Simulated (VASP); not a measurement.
## AlSi16C16 (a cell with a defect): single point with LDA

The system is AlSi16C16 (a cell with a defect).

```xyz
33
Lattice="6.1879 0.0000 0.0000 -3.0940 5.3589 0.0000 0.0000 0.0000 10.1288" Properties=species:S:1:pos:R:3 pbc="T T T"
Si    1.6200    0.9627    9.6491
Si    0.0162    1.7993    4.4312
Si    0.6901   -0.4367    6.5642
Si   -0.0213    0.0593    1.9220
Si   -0.0395    3.5477    9.5548
Si   -1.4862    4.4332    4.3886
Si   -1.6341    2.6924    6.9568
Si   -1.5768    2.7123    1.9493
Si    4.3477    0.9815    9.6475
Si    3.1102    1.7704    4.4418
Si    3.0172   -0.1329    6.9179
Si    3.0672    0.0009    1.9955
Si    3.0478    3.6448    9.5307
Si    1.5822    4.4677    4.4177
Si    1.5597    2.7376    6.9572
Si    1.5448    2.7137    1.9482
C     1.6179    0.9617    7.6599
C    -0.0191    1.8419    2.5392
C     0.0409    0.0046    4.9435
C    -0.0847    0.1189   -0.0275
C    -0.0296    3.4435    7.6820
C    -1.5833    4.4904    2.5237
C    -1.5262    2.6367    5.0639
C    -1.6260    2.7505    0.0809
C     4.2798    0.9694    7.7498
C     3.0685    1.8021    2.5614
C     3.1578   -0.0196    5.0347
C     2.9966   -0.0585    0.1333
C     3.0343    3.6192    7.6621
C     1.5427    4.4971    2.5341
C     1.5771    2.6792    5.0799
C     1.5392    2.7438    0.0692
Al   -0.1615    0.9229    8.1363
```

* Program: VASP 6.6.1
* Task: single point
* Functional: LDA
* Potentials or basis: VASP PAW LDA potentials, release 64 (Si, C, Al)
* Cutoff: 520 eV
* k mesh: 1 × 1 × 1, shifted
* Occupations: fermi-dirac, width 0.01 eV
* Spin: no spin polarisation

```
Largest force : 0.465 eV/Å
```

Forces on the atoms (eV/Å):
```
Si  -0.069  0.035 -0.058
Si   0.148 -0.119 -0.034
Si   0.083 -0.056 -0.085
Si  -0.087  0.062  0.018
Si  -0.121  0.123  0.026
Si   0.020 -0.013  0.055
Si  -0.048 -0.086 -0.027
Si  -0.124  0.091  0.010
Si  -0.109  0.096  0.091
Si   0.158 -0.064  0.030
Si   0.005  0.043  0.023
Si  -0.098  0.051 -0.044
Si  -0.037  0.068 -0.041
Si   0.133 -0.028 -0.007
Si   0.122 -0.028 -0.081
Si  -0.117  0.070 -0.040
C    0.151 -0.252  0.097
C    0.154 -0.148  0.037
C   -0.074 -0.001 -0.020
C    0.050 -0.017 -0.005
C   -0.050  0.097  0.016
C    0.159 -0.140 -0.015
C   -0.299  0.107  0.041
C   -0.012 -0.156 -0.105
C   -0.301  0.335 -0.116
C    0.153 -0.044 -0.086
C   -0.133  0.130  0.061
C    0.226  0.054 -0.058
C    0.101  0.096 -0.034
C    0.132 -0.113  0.022
C   -0.165  0.074  0.017
C    0.046 -0.182  0.098
Al   0.005 -0.085  0.214
```

Levels at points of the mesh, in eV from the Fermi level:
| k point | band 62 | band 63 | band 64 | band 65 | band 66 | band 67 | band 68 | band 69 |
| --- | --- | --- | --- | --- | --- | --- | --- | --- |
| (0.25, 0.25, 0.25) | -3.07 | -2.71 | -2.30 | -0.47 | 0.98 | 1.43 | 1.51 | 1.80 |

Run time: 4.7 min on 1 thread of Intel Xeon 8481C, on a shared host, peak memory 0.39 GiB.

Caveat: the k points lie up to 0.59 Å⁻¹ apart; the cell carries a net charge on a neutralising background, which shifts energy and pressure; the cell is charged against a uniform background, so pressure and absolute levels hang on convention.
